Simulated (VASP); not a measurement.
Input of a VASP 6.6.1 run:

INCAR

```
PREC     = Accurate       # precision mode
ENCUT    = 520            # plane-wave cutoff, eV
EDIFF    = 1E-6           # SCF threshold, eV
ISMEAR   = 0              # smearing method
SIGMA    = 0.1            # smearing width, eV
LREAL    = False          # projectors in reciprocal space
LASPH    = True           # aspherical terms in the spheres
NELM     = 150            # most SCF steps
ALGO     = Normal         # electronic algorithm
ISIF     = 2              # what is computed and relaxed
LWAVE    = False          # write WAVECAR
LCHARG   = False          # write CHGCAR
ISPIN    = 2              # spin polarisation
MAGMOM   = 0 0 0 0 0 0 0 0 0 0 0 0 1 0 # initial moments
LORBIT   = 11             # projections on sites
LDIPOL   = True         
IDIPOL   = 3            
DIPOL    = 0.5 0.5 0.294
GGA      = PE             # functional
NBANDS   = 38             # bands
```

The input KPOINTS:

```
Automatic mesh
0
Gamma
  5 5 1
```

POSCAR

```
Al12HO
1.0
    5.7143028096      0.0000000000      0.0000000000
    0.0000000000      5.7143028096      0.0000000000
    0.0000000000      0.0000000000     22.1750227687
Al O H
12 1 1
Direct
    0.2500000000      0.2500000000      0.1803831293
    0.2500000000      0.7500000000      0.1803831293
    0.7500000000      0.2500000000      0.1803831293
    0.7500000000      0.7500000000      0.1803831293
    0.0000000000      0.0000000000      0.2744094920
    0.0000000000      0.5000000000      0.2744094920
    0.5000000000      0.0000000000      0.2744094920
    0.5000000000      0.5000000000      0.2744094920
    0.2500000000      0.2500000000      0.3686590473
    0.2500000000      0.7500000000      0.3686590473
    0.7500000000      0.2500000000      0.3686590473
    0.7500000000      0.7500000000      0.3686590473
    0.5000000000      0.5000000000      0.3934617276
    0.5874997382      0.5874997382      0.4253492611
```

Potentials or basis: VASP PAW PBE potentials, release 64 (Al, O, H).

Command:

```sh
$ cat potpaw_PBE.64/Al/POTCAR potpaw_PBE.64/O/POTCAR potpaw_PBE.64/H/POTCAR > POTCAR
$ mpirun -np 1 vasp_std > vasp.out
```

(1) Estimate the largest force.

(2) Estimate the net moment.

## Answers

(1) 2.891 eV/Å.

(2) 0.00 μB per cell.

The PBE single point behind this (14 atoms in its input) took 28 min (wall time) on one MPI rank of Intel Xeon 6975P-C (Granite Rapids). The host was shared with other jobs.
